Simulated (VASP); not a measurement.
LiGa: single point with LDA

Crystal: LiGa.

```
Li Ga
1.0
     0.00000    3.08450    3.08450
     3.08450    0.00000    3.08450
     3.08450    3.08450    0.00000
Li Ga
2 2
Direct
  0.50324 0.49676 0.49676
  0.75000 0.75000 0.75000
  0.00000 0.00000 0.00000
  0.25000 0.25000 0.25000
```

```yaml
Program: VASP 6.6.1
Task: single point
Functional: LDA
Potentials_or_basis: VASP PAW LDA potentials, release 64 (Li_sv, Ga_d)
Cutoff: 520 eV
k_mesh: 7 × 7 × 7
Occupations: gaussian, width 0.1 eV
Spin: no spin polarisation
Dipole_correction: no
Further_INCAR_settings: ALGO = Normal; EDIFF = 1e-06; NBANDS = 24
```

The largest force is 0.042 eV/Å. The band gap on the k mesh is zero (bands 16 and 17 overlap by 0.57 eV).

Forces on the atoms (eV/Å):
```
Li   0.042  0.000  0.000
Li  -0.018  0.000  0.000
Ga  -0.003  0.000  0.000
Ga  -0.021  0.000  0.000
```

Levels at points of the mesh, in eV from the Fermi level:
```tsv
k point	band 14	band 15	band 16	band 17	band 18	band 19
(0.00, 0.00, 0.00)	0.49	0.49	0.50	0.50	0.99	1.01
```

Wall time 70 s on 1 thread of AMD EPYC 7R13 Processor (Zen 3), on a shared host, peak memory 0.17 GiB.
